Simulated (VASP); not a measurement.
# Ba2Ir (P6/mmm) in VASP: relaxation of cell and atoms with PBE

Aim: the relaxation of cell and atoms of Ba2Ir with PBE.

Program: VASP 6.6.1. These are calculated values, not measurements. Logs are shortened: lines on timing, memory, paths and dates and some standing lists are left out, and cuts for length are marked.

## (1) The cell of the first run

Symmetry: P6/mmm, No. 191, hexagonal system. The conventional cell has a = 5.403 Å, b = 5.403 Å, c = 3.325 Å, α = 90.00°, β = 90.00°, γ = 120.00°. Within 4.1 Å of Ba (site symmetry -6m2) lie 5 Ba at 3.12 to 3.33 Å and 6 Ir at 3.53 Å. Ir (site symmetry 6/mmm) has 2 Ir at 3.33 Å and 12 Ba at 3.53 Å within 4.4 Å.

## (2) Relaxation of cell and atoms, PBE

Contents of INCAR:

```
PREC = Accurate
ENCUT = 600
EDIFF = 1E-7
ISMEAR = 0
SIGMA = 0.1
LREAL = F
LASPH = T
NELM = 60
ALGO = Fast
ISIF = 3
LWAVE = F
LCHARG = F
GGA = PE
IBRION = 2
NSW = 100
EDIFFG = -0.01
```

Contents of KPOINTS:

```
regular mesh
0
Gamma
  12 12 14
```

Contents of POSCAR:

```
Ba2Ir
1.0
    5.4029951563      0.0000000000      0.0000000000
   -2.7014975781      4.6791310618      0.0000000000
    0.0000000000      0.0000000000      3.3250177821
Ba Ir
2 1
Direct
    0.3333333333      0.6666666667      0.5000000000
    0.6666666667      0.3333333333      0.5000000000
    0.0000000000      0.0000000000      0.0000000000
```

Potentials or basis: VASP PAW PBE potentials, release 64 (Ba_sv, Ir).

The run is started by

```sh
> cat potpaw_PBE.64/Ba_sv/POTCAR potpaw_PBE.64/Ir/POTCAR > POTCAR
> mpirun -np 1 vasp_std > vasp.out
```

OUTCAR:

```text
PREC = Accurate
   ENCUT = 600
   EDIFF = 1E-7
   ISMEAR = 0
   LREAL = F
   LASPH = T
   NELM = 60
   ISIF = 3
   GGA = PE
   IBRION = 2
   NSW = 100
   EDIFFG = -0.01

 ion  position               nearest neighbor table
   1  0.333  0.667  0.500-   2 3.12   2 3.12   2 3.12   3 3.53   3 3.53   3 3.53   3 3.53   3 3.53
                             3 3.53   2 4.56   2 4.56   2 4.56   2 4.56   2 4.56   2 4.56
   2  0.667  0.333  0.500-   1 3.12   1 3.12   1 3.12   3 3.53   3 3.53   3 3.53   3 3.53   3 3.53
                             3 3.53   1 4.56   1 4.56   1 4.56   1 4.56   1 4.56   1 4.56
   3  0.000  0.000  0.000-   1 3.53   2 3.53   1 3.53   2 3.53   1 3.53   1 3.53   2 3.53   2 3.53
                             2 3.53   2 3.53   1 3.53   1 3.53

  LATTYP: Found a hexagonal cell.
 ALAT       =     5.4029951563
 C/A-ratio  =     0.6154026953

  Lattice vectors:

 A1 = (   5.4029951563,   0.0000000000,   0.0000000000)
 A2 = (  -2.7014975781,   4.6791310618,   0.0000000000)
 A3 = (   0.0000000000,   0.0000000000,   3.3250177821)

Analysis of symmetry for initial positions (statically):
=====================================================================
 Subroutine PRICEL returns:
 Original cell was already a primitive cell.

 Routine SETGRP: Setting up the symmetry group for a
 hexagonal supercell.

 Subroutine GETGRP returns: Found 24 space group operations
 (whereof 24 operations were pure point group operations)
 out of a pool of 24 trial point group operations.

The static configuration has the point symmetry D_6h.

Analysis of symmetry for dynamics (positions and initial velocities):
=====================================================================
 Subroutine PRICEL returns:
 Original cell was already a primitive cell.

 Routine SETGRP: Setting up the symmetry group for a
 hexagonal supercell.

 Subroutine GETGRP returns: Found 24 space group operations
 (whereof 24 operations were pure point group operations)
 out of a pool of 24 trial point group operations.

The dynamic configuration has the point symmetry D_6h.

 Subroutine INISYM returns: Found 24 space group operations
 (whereof 24 operations are pure point group operations),
 and found     1 'primitive' translations

----------------------------------------------------------------------------------------

                                     Primitive cell

  volume of cell :      84.0608

  direct lattice vectors                    reciprocal lattice vectors
[... 102 lines left out ...]
   EMIN   =  10.00;   EMAX   =-10.00  energy-range for DOS
   EFERMI =   0.00;   METHOD = LEGACY
   ISMEAR =     0;   SIGMA  =   0.10  broadening in eV -4-tet -1-fermi 0-gaus
   EFERMI_NEDOS =   21; number of points for ismear=-14 and -15
   IALGO  =     68    algorithm
   IMIX   =      4    mixing-type and parameters
     AMIX     =   0.40;   BMIX     =  1.00
     AMIX_MAG =   1.60;   BMIX_MAG =  1.00
  volume/ion in A,a.u.               =      28.02       189.09
  Fermi-wavevector in a.u.,A,eV,Ry     =   1.148179  2.169744 17.936763  1.318315
  Thomas-Fermi vector in A             =   2.284855
   LORBIT       =      0    0 simple, 1 ext, 2 COOP (PROOUT), +10 PAW based schemes
   GGA     = PE    functional components
   LHFCALC =     F    Hartree Fock is set to
   AEXX    =    0.0000 exact exchange contribution
   IVDW    =     0    specifies the selected vdW correction
   LEPSILON=     F    determine dielectric tensor
   LRPA    =     F    only Hartree local field effects (RPA)
 conjugate gradient relaxation of ions
 non-spin polarized calculation
 RMM-DIIS sequential band-by-band and
 Gauss-broadening in eV      SIGMA  =   0.10
  energy-cutoff  :      600.00
  volume of cell :       84.06
 maximum number of plane-waves:      2833
 NGX is ok and might be reduce to    48

--------------------------------------- Ionic step        1  -------------------------------------------

 number of electron      29.0000000 magnetization

 Free energy of the ion-electron system (eV)
  ---------------------------------------------------
  ext. energy  EPLUGINS =         0.00000000
  ---------------------------------------------------
  free energy    TOTEN  =       -11.02988430 eV

  energy without entropy =      -11.02268346  energy(sigma->0) =      -11.02628388

------------------------ aborting loop because EDIFF is reached ----------------------------------------

  FORCE on cell =-STRESS in cart. coord.  units (eV):
  Direction    XX          YY          ZZ          XY          YZ          ZX
  --------------------------------------------------------------------------------------
  -------------------------------------------------------------------------------------
  Total        1.0547841      1.0547841      1.7502151      0.0000000      0.0000000     -0.0000000
  in kB       20.1039044     20.1039044     33.3586330      0.0000000      0.0000000     -0.0000000
  external PRESSURE =      24.5221473 kB  Pullay stress =       0.0000000 kB
[... 209 lines left out ...]
--------------------------------------- Ionic step        7  -------------------------------------------

 number of electron      29.0000002 magnetization

 Free energy of the ion-electron system (eV)
  ---------------------------------------------------
  ext. energy  EPLUGINS =         0.00000000
  ---------------------------------------------------
  free energy    TOTEN  =       -11.07015330 eV

  energy without entropy =      -11.06033955  energy(sigma->0) =      -11.06524643

 E-fermi :   4.3254     XC(G=0): -10.1220

 val. band max:        4.3178605297   @ k =   0.2500   0.1667   0.1429
 cond. band min:       4.3268197321   @ k =   0.4167   0.0833   0.1429
 fundamental gap:      0.0089592024
 Fermi energy:         4.3253826360

 k-point     1 :       0.0000    0.0000    0.0000
  band No.  band energies     occupation
      1     -24.6038      2.00000
      2     -23.7428      2.00000
      3     -10.6610      2.00000
      4     -10.6610      2.00000
      5      -8.7130      2.00000
      6      -8.4656      2.00000
[... 481 lines left out ...]
      5      -8.7806      2.00000
      6      -8.7006      2.00000
[... 10 lines left out ...]
     17       5.1251      0.00000
     18       6.0056      0.00000

 [... further k-points ...]

------------------------ aborting loop because EDIFF is reached ----------------------------------------

  FORCE on cell =-STRESS in cart. coord.  units (eV):
  Direction    XX          YY          ZZ          XY          YZ          ZX
  --------------------------------------------------------------------------------------
  -------------------------------------------------------------------------------------
  Total        0.0004435      0.0004435      0.0083956      0.0000000     -0.0000000     -0.0000000
  in kB        0.0079847      0.0079847      0.1511607      0.0000000     -0.0000000     -0.0000000
  external PRESSURE =       0.0557101 kB  Pullay stress =       0.0000000 kB
[... 18 lines left out ...]
  FREE ENERGIE OF THE ION-ELECTRON SYSTEM (eV)
  ---------------------------------------------------
  free  energy   TOTEN  =       -11.0701533020 eV

  energy  without entropy=      -11.0603395532  energy(sigma->0) =      -11.06524643

 reached required accuracy - stopping structural energy minimisation
```

CONTCAR:

```text
Ba2Ir
   1.00000000000000
     5.4604485358690651    0.0000000000005993    0.0000000000000000
    -2.7302242678834818    4.7288871480372663   -0.0000000000000000
    -0.0000000000000000    0.0000000000000000    3.4461831935958753
  Ba              Ir
     2     1
Direct
     0.3333333332999970    0.6666666667000030    0.5000000000000000
     0.6666666667000030    0.3333333332999970    0.5000000000000000
     0.0000000000000000    0.0000000000000000    0.0000000000000000

  0.00000000E+00  0.00000000E+00  0.00000000E+00
  0.00000000E+00  0.00000000E+00  0.00000000E+00
  0.00000000E+00  0.00000000E+00  0.00000000E+00
```

Run time: 61 min. Hardware: 1 thread of Intel Xeon 8259CL, shared host; peak memory 0.45 GiB.

Results:

```yaml
Free_energy: -11.0702 eV
Relaxed_volume: 29.66 Å³/atom
Relaxed_cell: a = 5.460 Å, b = 5.460 Å, c = 3.446 Å, α = 90.00°, β = 90.00°, γ = 120.00°
Space_group_after_relaxing_to_0.1_Å: P6/mmm (No. 191)
Energy_gained_by_relaxing: 13.4 meV/atom
Ionic_steps: 7
Pressure_after_relaxing: 0.0 GPa
Band_gap_on_the_k_mesh: zero (an odd number of electrons rules out a gap without spin polarisation)
```

Step by step:
```tsv
step	energy change (eV)	largest force (eV/Å)	pressure (GPa)	volume (Å³)
1	0.0000	0.0000	2.45	84.06
2	-0.0362	0.0000	-0.39	89.38
3	-0.0366	0.0000	-0.13	88.84
4	-0.0401	0.0000	0.02	88.85
5	-0.0402	0.0000	0.06	88.85
6	-0.0402	0.0000	0.05	88.85
7	-0.0403	0.0000	0.01	88.99
```

Final structure:
```yaml
crystal:
  lattice:
    - [5.46045, 0.00000, 0.00000]
    - [-2.73022, 4.72889, 0.00000]
    - [0.00000, 0.00000, 3.44618]
  atoms:
    - { symbol: Ba, position: [0.33333, 0.66667, 0.50000] }
    - { symbol: Ba, position: [0.66667, 0.33333, 0.50000] }
    - { symbol: Ir, position: [0.00000, 0.00000, 0.00000] }
```

Caveat: spin-orbit coupling is left out, which moves the levels of the heavy elements.
